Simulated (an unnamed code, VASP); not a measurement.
# One calculation of TePt, two programs

```
Pt Te
1.0
     4.26288    0.00000    0.00000
    -2.13144    3.69176    0.00000
     0.00000    0.00000    5.66177
Pt Te
2 2
Direct
  0.00000 0.00000 0.00000
  0.00000 0.00000 0.50000
  0.33333 0.66667 0.25000
  0.66667 0.33333 0.75000
```

Alike in both runs: task single point; functional PBEsol; k mesh 7 × 7 × 5; occupations fermi-dirac, width 0.05 eV; no spin polarisation.

|  | VASP | unnamed code |
| --- | --- | --- |
| version | VASP 6.6.1 | unnamed code |
| potentials or method | VASP PAW PBE potentials, release 64 (Pt, Te), cutoff 520 eV | all-electron LAPW, scalar-relativistic |

The unnamed code gave:

* gap on the k mesh at the Fermi level (eV): none
* pressure (GPa): -4.9
* traceless stress, the component that is largest in VASP (GPa): -1.15

What did VASP give for the same quantities?

gap on the k mesh at the Fermi level (eV): none; pressure (GPa): -5.1; traceless stress, the component that is largest in VASP (GPa): -1.15.

VASP's potentials were made for PBE, not for PBEsol. A gap of «none» marks a metal or a gap that the smearing closes. The unnamed code ran all-electron here, and VASP with PAW potentials.

Spin-orbit coupling is off throughout.

How long it took:

|  | VASP | unnamed code |
| --- | --- | --- |
| wall time | not given | 22 s |
| run on | 1 core | 2 threads |
| processor | AMD EPYC 7R13 (Zen 3) | Arm Neoverse V1 |
| launch command | `mpirun -np 1 vasp_std > vasp.out` | `dft run input.yaml --threads 2 --pin off --max-ram 8192MiB --backend cpu --events-out ev --progress --plain --runs-dir out` |

Each time is that of a single run on a shared host, so it is rough. A time includes anything else that the run computed. The unnamed code was a development build.
